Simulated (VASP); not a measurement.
# CsLiCr2Te2S3 (Cm) in VASP: single point with PBE+U

Aim: the single point of CsLiCr2Te2S3 with PBE+U.

Everything below comes from runs of VASP 6.6.1. Logs are shortened: lines on timing, memory, paths and dates and some standing lists are left out, and cuts for length are marked.

## Step 1: The cell of the first run

Symmetry: Cm, No. 8, monoclinic system. Conventional cell: a = 6.843 Å, b = 10.361 Å, c = 7.978 Å, α = 90.00°, β = 111.21°, γ = 90.00°. Cs (site symmetry m) has 6 S at 3.58 to 4.55 Å and 2 Li at 4.01 to 4.44 Å and 6 Te at 4.15 to 4.36 Å and 6 Cr at 4.63 to 4.67 Å within 4.7 Å. Within 3.3 Å of Li (site symmetry m) lie 3 S at 2.42 to 2.56 Å and 2 Te at 3.02 Å and 4 Cr at 3.10 to 3.27 Å. Cr (site symmetry 1) has 3 S at 2.20 to 2.25 Å and 1 Te at 2.51 Å within 2.9 Å. Within 3.3 Å of Te (site symmetry 1) lie 1 Cr at 2.51 Å and 1 Li at 3.02 Å and 1 Te at 3.20 Å. Within 3.0 Å of S (site symmetry 1) lie 2 Cr at 2.24 to 2.25 Å and 1 Li at 2.56 Å. Within 2.9 Å of S (site symmetry m) lie 2 Cr at 2.20 Å and 1 Li at 2.42 Å.

## Step 2: Single point, PBE+U, collinear spin, ferromagnetic start

The input, INCAR:

```
ALGO = Normal
EDIFF = 1E-7
ENCUT = 520
GGA = PE
ISIF = 2
ISMEAR = -1
ISPIN = 2
KPAR = 4
LASPH = True
LCHARG = False
LDAU = True
LDAUJ = 0 0 0 0 0
LDAUL = -1 -1 2 -1 -1
LDAUPRINT = 1
LDAUTYPE = 2
LDAUU = 0 0 6 0 0
LMAXMIX = 4
LORBIT = 11
LREAL = False
LWAVE = False
MAGMOM = 0 0 3 3 0 0 0 0 0
NBANDS = 47
NELM = 150
PREC = Accurate
SIGMA = 0.05
```

The input, KPOINTS:

```
k-points
0
Gamma
  5 5 4
```

The input, POSCAR:

```
CsLiCr2Te2S3
1.0
    3.4216200000     -5.1806900000      0.0078400000
    3.4216200000      5.1806900000      0.0078400000
   -2.9041100000      0.0000000000      7.4309300000
Cs Li Cr Te S
1 1 2 2 3
Direct
    0.0937400000      0.0937400000      0.0085300000
    0.5887500000      0.5887500000      0.5533600000
    0.0564600000      0.4675500000      0.5579000000
    0.4675500000      0.0564600000      0.5579000000
    0.5648600000      0.8735700000      0.2903500000
    0.8735700000      0.5648600000      0.2903500000
    0.8115100000      0.3969700000      0.7334700000
    0.3969700000      0.8115100000      0.7334700000
    0.2140400000      0.2140400000      0.4837100000
```

Potentials or basis: VASP PAW PBE potentials, release 64 (Cs_sv, Li_sv, Cr_pv, Te, S).

Started as:

```console
> cat potpaw_PBE.64/Cs_sv/POTCAR potpaw_PBE.64/Li_sv/POTCAR potpaw_PBE.64/Cr_pv/POTCAR potpaw_PBE.64/Te/POTCAR potpaw_PBE.64/S/POTCAR > POTCAR
> mpirun -np 4 vasp_std > vasp.out
```

OUTCAR:

```text
EDIFF = 1E-7
   ENCUT = 520
   GGA = PE
   ISIF = 2
   ISMEAR = -1
   ISPIN = 2
   LASPH = True
   LORBIT = 11
   LREAL = False
   NELM = 150
   PREC = Accurate

 ion  position               nearest neighbor table
   1  0.094  0.094  0.009-
   2  0.589  0.589  0.553-   9 2.42   8 2.56   7 2.56   6 3.02   5 3.02
   3  0.056  0.468  0.558-   9 2.20   7 2.24   8 2.25   6 2.51
   4  0.468  0.056  0.558-   9 2.20   8 2.24   7 2.25   5 2.51
   5  0.565  0.874  0.290-   4 2.51   2 3.02   6 3.20
   6  0.874  0.565  0.290-   3 2.51   2 3.02   5 3.20
   7  0.812  0.397  0.733-   3 2.24   4 2.25   2 2.56
   8  0.397  0.812  0.733-   4 2.24   3 2.25   2 2.56
   9  0.214  0.214  0.484-   3 2.20   4 2.20   2 2.42

  LATTYP: Found a base centered monoclinic cell.
 ALAT       =     6.8432579639
 B/A-ratio  =     1.5141004555
 C/A-ratio  =     1.1658564481
 COS(beta)  =    -0.3618680181

  Lattice vectors:

 A1 = (   3.4216200000,  -5.1806900000,   0.0078400000)
 A2 = (   3.4216200000,   5.1806900000,   0.0078400000)
 A3 = (  -2.9041100000,   0.0000000000,   7.4309300000)

Analysis of symmetry for initial positions (statically):
=====================================================================
 Subroutine PRICEL returns:
 Original cell was already a primitive cell.

 Routine SETGRP: Setting up the symmetry group for a
 base centered monoclinic supercell.

 Subroutine GETGRP returns: Found  2 space group operations
 (whereof  2 operations were pure point group operations)
 out of a pool of  4 trial point group operations.

The static configuration has the point symmetry C_1h.

Analysis of symmetry for dynamics (positions and initial velocities):
=====================================================================
 Subroutine PRICEL returns:
 Original cell was already a primitive cell.

 Routine SETGRP: Setting up the symmetry group for a
 base centered monoclinic supercell.

 Subroutine GETGRP returns: Found  2 space group operations
 (whereof  2 operations were pure point group operations)
 out of a pool of  4 trial point group operations.

The dynamic configuration has the point symmetry C_1h.

Analysis of structural, dynamic, and magnetic symmetry:
=====================================================================
 Subroutine PRICEL returns:
 Original cell was already a primitive cell.

 Routine SETGRP: Setting up the symmetry group for a
 base centered monoclinic supercell.

 Subroutine GETGRP returns: Found  2 space group operations
 (whereof  2 operations were pure point group operations)
 out of a pool of  4 trial point group operations.

The overall configuration has the point symmetry C_1h.

 Subroutine INISYM returns: Found  2 space group operations
 (whereof  2 operations are pure point group operations),
 and found     1 'primitive' translations

----------------------------------------------------------------------------------------

                                     Primitive cell

  volume of cell :     263.6825

  direct lattice vectors                    reciprocal lattice vectors
     3.421620000 -5.180690000  0.007840000     0.145998873 -0.096512241  0.057058374
     3.421620000  5.180690000  0.007840000     0.145998873  0.096512241  0.057058374
[... 167 lines left out ...]
  o =  0.1344  v =  0.0000  0.0000  0.0000  0.0000  0.0000 -0.1705  0.2333 -0.1589 -0.7340 -0.5937      0.0000  0.0000  0.0000  0.0000  0.0000  0.0000  0.0000  0.0000  0.0000  0.0000
  o =  0.4644  v = -0.2287  0.0399 -0.0597 -0.8359 -0.4938  0.0000  0.0000  0.0000  0.0000  0.0000      0.0000  0.0000  0.0000  0.0000  0.0000  0.0000  0.0000  0.0000  0.0000  0.0000
  o =  0.6503  v =  0.4547 -0.4221 -0.1360  0.2885 -0.7165  0.0000  0.0000  0.0000  0.0000  0.0000      0.0000  0.0000  0.0000  0.0000  0.0000  0.0000  0.0000  0.0000  0.0000  0.0000
  o =  0.8410  v =  0.0584 -0.7189  0.5995 -0.2408  0.2498  0.0000  0.0000  0.0000  0.0000  0.0000      0.0000  0.0000  0.0000  0.0000  0.0000  0.0000  0.0000  0.0000  0.0000  0.0000
  o =  0.9097  v = -0.0810  0.4438  0.7813  0.2100 -0.3766  0.0000  0.0000  0.0000  0.0000  0.0000      0.0000  0.0000  0.0000  0.0000  0.0000  0.0000  0.0000  0.0000  0.0000  0.0000
  o =  0.9202  v =  0.8550  0.3263  0.0894 -0.3406  0.1962  0.0000  0.0000  0.0000  0.0000  0.0000      0.0000  0.0000  0.0000  0.0000  0.0000  0.0000  0.0000  0.0000  0.0000  0.0000

atom =   4  type =  3  l = 2

 onsite density matrix

spin component  1

  0.8402  0.0597 -0.0084  0.1212 -0.0350
  0.0597  0.8284 -0.0161 -0.0334  0.0567
 -0.0084 -0.0161  0.8787 -0.0025 -0.0485
  0.1212 -0.0334 -0.0025  0.5743 -0.1267
 -0.0350  0.0567 -0.0485 -0.1267  0.6641

spin component  2

  0.0573 -0.0165 -0.0051 -0.0216  0.0124
 -0.0165  0.0804  0.0197  0.0083  0.0009
 -0.0051  0.0197  0.0484 -0.0002  0.0141
 -0.0216  0.0083 -0.0002  0.1083  0.0228
  0.0124  0.0009  0.0141  0.0228  0.1056

 occupancies and eigenvectors

  o =  0.0346  v =  0.0000  0.0000  0.0000  0.0000  0.0000  0.4006 -0.2357  0.7970  0.2398 -0.3021      0.0000  0.0000  0.0000  0.0000  0.0000  0.0000  0.0000  0.0000  0.0000  0.0000
  o =  0.0407  v =  0.0000  0.0000  0.0000  0.0000  0.0000  0.7575  0.4545 -0.3751  0.2360 -0.1525      0.0000  0.0000  0.0000  0.0000  0.0000  0.0000  0.0000  0.0000  0.0000  0.0000
  o =  0.0869  v =  0.0000  0.0000  0.0000  0.0000  0.0000  0.0124  0.6938  0.4450 -0.5111  0.2437      0.0000  0.0000  0.0000  0.0000  0.0000  0.0000  0.0000  0.0000  0.0000  0.0000
  o =  0.1034  v =  0.0000  0.0000  0.0000  0.0000  0.0000  0.4863 -0.4497 -0.0279 -0.2947  0.6882      0.0000  0.0000  0.0000  0.0000  0.0000  0.0000  0.0000  0.0000  0.0000  0.0000
  o =  0.1344  v =  0.0000  0.0000  0.0000  0.0000  0.0000  0.1705 -0.2333 -0.1589 -0.7340 -0.5937      0.0000  0.0000  0.0000  0.0000  0.0000  0.0000  0.0000  0.0000  0.0000  0.0000
  o =  0.4644  v =  0.2287 -0.0399 -0.0597 -0.8359 -0.4938  0.0000  0.0000  0.0000  0.0000  0.0000      0.0000  0.0000  0.0000  0.0000  0.0000  0.0000  0.0000  0.0000  0.0000  0.0000
  o =  0.6503  v = -0.4547  0.4221 -0.1360  0.2885 -0.7165  0.0000  0.0000  0.0000  0.0000  0.0000      0.0000  0.0000  0.0000  0.0000  0.0000  0.0000  0.0000  0.0000  0.0000  0.0000
  o =  0.8410  v = -0.0584  0.7189  0.5995 -0.2408  0.2498  0.0000  0.0000  0.0000  0.0000  0.0000      0.0000  0.0000  0.0000  0.0000  0.0000  0.0000  0.0000  0.0000  0.0000  0.0000
  o =  0.9097  v = -0.0810  0.4438 -0.7813 -0.2100  0.3766  0.0000  0.0000  0.0000  0.0000  0.0000      0.0000  0.0000  0.0000  0.0000  0.0000  0.0000  0.0000  0.0000  0.0000  0.0000
  o =  0.9202  v =  0.8550  0.3263 -0.0894  0.3406 -0.1962  0.0000  0.0000  0.0000  0.0000  0.0000      0.0000  0.0000  0.0000  0.0000  0.0000  0.0000  0.0000  0.0000  0.0000  0.0000

 number of electron      66.0000015 magnetization       5.8912792

 Free energy of the ion-electron system (eV)
  ---------------------------------------------------
  ext. energy  EPLUGINS =         0.00000000
  ---------------------------------------------------
  free energy    TOTEN  =       -37.12684165 eV

  energy without entropy =      -37.09125153  energy(sigma->0) =      -37.10904659

 E-fermi :   2.8584     XC(G=0):  -8.2976

 val. band max:        2.8455499430   @ k =   0.2000   0.0000   0.2500
 cond. band min:       2.8669913515   @ k =  -0.2000  -0.2000   0.2500
 fundamental gap:      0.0214414085
 Fermi energy:         2.8583690032

 spin component 1

 k-point     1 :       0.0000    0.0000    0.0000
  band No.  band energies     occupation
      1     -42.7644      1.00000
      2     -41.3846      1.00000
      3     -41.3729      1.00000
      4     -41.3211      1.00000
      5     -41.3208      1.00000
      6     -41.2516      1.00000
[... 2297 lines left out ...]
     44       8.3098      0.00000
     45       8.3473      0.00000

 [... further k-points ...]

 [bands above 45 left out]

------------------------ aborting loop because EDIFF is reached ----------------------------------------

  FORCE on cell =-STRESS in cart. coord.  units (eV):
  Direction    XX          YY          ZZ          XY          YZ          ZX
  --------------------------------------------------------------------------------------
  -------------------------------------------------------------------------------------
  Total        6.3646412      6.7301521      9.9946305      0.0000000      0.0000000     -0.9636255
  in kB       38.6725878     40.8934913     60.7289891      0.0000000      0.0000000     -5.8551440
  external PRESSURE =      46.7650227 kB  Pullay stress =       0.0000000 kB

 VOLUME and BASIS-vectors are now :
 -----------------------------------------------------------------------------
  energy-cutoff  :      520.00
  volume of cell :      263.68
      direct lattice vectors                 reciprocal lattice vectors
     3.421620000 -5.180690000  0.007840000     0.145998873 -0.096512241  0.057058374
     3.421620000  5.180690000  0.007840000     0.145998873  0.096512241  0.057058374
    -2.904110000  0.000000000  7.430930000    -0.000308072  0.000000000  0.134452259

 POSITION                                       TOTAL-FORCE (eV/Angst)
 -----------------------------------------------------------------------------------
      0.61671      0.00000      0.06486        -0.019511      0.000000     -0.123680
      2.42194      0.00000      4.12121        -0.113224      0.000000      0.222811
      0.17276      2.12973      4.14982        -0.388322     -0.281340      0.460415
      0.17276     -2.12973      4.14982        -0.388322      0.281340      0.460415
      4.07855      1.59933      2.16885         0.328284     -1.759879     -1.502375
      4.07855     -1.59933      2.16885         0.328284      1.759879     -1.502375
      2.00488     -2.14760      5.45984         0.125468      0.560998      1.288086
      2.00488      2.14760      5.45984         0.125468     -0.560998      1.288086
      0.05998      0.00000      3.59777         0.001874      0.000000     -0.591385
 -----------------------------------------------------------------------------------
    total drift:                                0.000017      0.000000      0.000136

  FREE ENERGIE OF THE ION-ELECTRON SYSTEM (eV)
  ---------------------------------------------------
  free  energy   TOTEN  =       -37.1268416497 eV

  energy  without entropy=      -37.0912515299  energy(sigma->0) =      -37.10904659

 total charge

# of ion       s       p       d       tot
------------------------------------------
    1        1.832   4.705   0.023   6.560
    2        2.015   0.050   0.000   2.065
    3        0.334   6.296   4.157  10.788
    4        0.334   6.296   4.157  10.788
    5        1.397   1.946   0.024   3.367
    6        1.397   1.946   0.024   3.367
    7        1.339   2.428   0.000   3.767
    8        1.339   2.428   0.000   3.767
    9        1.345   2.446   0.000   3.791
--------------------------------------------------
tot         11.333  28.541   8.385  48.259

 magnetization (x)

# of ion       s       p       d       tot
------------------------------------------
    1       -0.000  -0.003   0.001  -0.002
    2       -0.000   0.000   0.000   0.000
    3        0.042   0.025   3.374   3.441
    4        0.042   0.025   3.374   3.441
    5       -0.003  -0.126   0.007  -0.122
    6       -0.003  -0.126   0.007  -0.122
    7       -0.011  -0.220   0.000  -0.231
    8       -0.011  -0.220   0.000  -0.231
    9       -0.008  -0.240   0.000  -0.249
--------------------------------------------------
tot          0.048  -0.885   6.762   5.925
```

It took 8.3 min on 4 MPI ranks of Intel Xeon Platinum 8375C at 2.90GHz (Ice Lake), shared host; peak memory 0.93 GiB.

Results:

```
Free energy                                           : -37.1268 eV
Largest force                                         : 2.337 eV/Å
Net moment                                            : 5.89 μB per cell
Site moments                                          : Cs -0.00; Li +0.00; Cr +3.44; Te -0.12; S -0.23, -0.25 (each value once) μB
Valence electrons inside the program's atomic spheres : Cs 6.56; Li 2.06; Cr 10.79; Te 3.37; S 3.77, 3.79 (each value once)
```

Forces on the atoms (eV/Å):
```
Cs  -0.020  0.000 -0.124
Li  -0.113  0.000  0.223
Cr  -0.388 -0.281  0.460
Cr  -0.388  0.281  0.460
Te   0.328 -1.760 -1.502
Te   0.328  1.760 -1.502
S    0.125  0.561  1.288
S    0.125 -0.561  1.288
S    0.002  0.000 -0.591
```

Levels at points of the mesh, in eV from the Fermi level:
Spin up:
| k point | band 32 | band 33 | band 34 | band 35 | band 36 | band 37 | band 38 | band 39 | band 40 | band 41 |
| --- | --- | --- | --- | --- | --- | --- | --- | --- | --- | --- |
| (0.00, 0.00, 0.00) | -1.74 | -1.46 | -0.98 | -0.69 | -0.24 | 0.06 | 0.86 | 0.95 | 1.71 | 2.07 |
| (0.00, 0.00, 0.50) | -1.76 | -1.59 | -0.99 | -0.69 | -0.28 | -0.07 | 0.47 | 0.77 | 1.67 | 2.07 |
Spin down:
```tsv
k point	band 26	band 27	band 28	band 29	band 30	band 31	band 32	band 33	band 34	band 35
(0.00, 0.00, 0.00)	-1.78	-1.59	-1.48	-1.12	-0.31	0.01	2.92	2.98	3.34	3.70
(0.00, 0.00, 0.50)	-1.99	-1.80	-1.72	-1.09	-0.36	0.03	2.98	3.15	3.58	3.77
```

Eigenvalues of the final occupation matrices:
| site | spin | trace | eigenvalues |
| --- | --- | --- | --- |
| site 3 d | 1 | 3.79 | 0.46 0.65 0.84 0.91 0.92 |
| site 3 d | 2 | 0.40 | 0.03 0.04 0.09 0.10 0.13 |
| site 4 d | 1 | 3.79 | 0.46 0.65 0.84 0.91 0.92 |
| site 4 d | 2 | 0.40 | 0.03 0.04 0.09 0.10 0.13 |

Caveat: the cutoff is under 1.25 times the usual one of these potentials, so pressure, stress and relaxed cells hold a basis-set (Pulay) error; spin-orbit coupling is left out, which moves the levels of the heavy elements; the run started ferromagnetic, and an antiferromagnetic order may lie lower in energy; forces of over 1 eV/Å act on the atoms, so gaps and moduli don't describe the material at rest. The state reached can hang on the start; a lower one may exist.
